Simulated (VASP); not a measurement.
Input of a VASP 6.6.1 run:

INCAR

```
SYSTEM = SnSe2
PREC = Accurate
ENCUT = 400
EDIFF = 1E-6
ISMEAR = 0
SIGMA = 0.02
LREAL = .FALSE.
LASPH = .TRUE.
NELM = 120
ALGO = Normal
ISIF = 2
LWAVE = .FALSE.
LCHARG = .FALSE.
LDIPOL = .TRUE.
IDIPOL = 3
DIPOL = 0.5 0.5 0.500
GGA = PE
IVDW = 12
NBANDS = 20
GGA_COMPAT = .FALSE.
NELMDL = -8
```

KPOINTS

```
Automatic mesh
0
G
  9 9 1
  0 0 0
```

The input POSCAR:

```
SnSe2
1.0
    3.9780000000      0.0000000000      0.0000000000
   -1.9890000000      3.4450490562      0.0000000000
    0.0000000000      0.0000000000     32.3737046298
Se Sn
2 1
Direct
    0.6666666667      0.3333333333      0.4492798239
    0.3333333333      0.6666666667      0.5507201761
    0.0000000000      0.0000000000      0.5000000000
```

Potentials or basis: VASP PAW PBE potentials, release 64 (Se, Sn_d).

Launch:

```sh
$ cat potpaw_PBE.64/Se/POTCAR potpaw_PBE.64/Sn_d/POTCAR > POTCAR
$ mpirun -np 1 vasp_std > vasp.out
```

(1) Predict the dispersion energy per atom.

(2) What does it give for the band gap on the k mesh?

(3) What does it give for the largest force?

Answers

(1) -0.230 eV.

(2) 0.72 eV (least direct gap 0.98 eV).

(3) 0.701 eV/Å.

Caveat: semilocal functionals underestimate gaps, and a narrow one can read as zero; spin-orbit coupling is left out, which moves the levels of the heavy elements.

Cost: the PBE+D3(BJ) single point behind this (3 atoms in its input) took 1.9 min on one MPI rank of Intel Xeon 8481C. The host was shared with other jobs, which can slow a run.
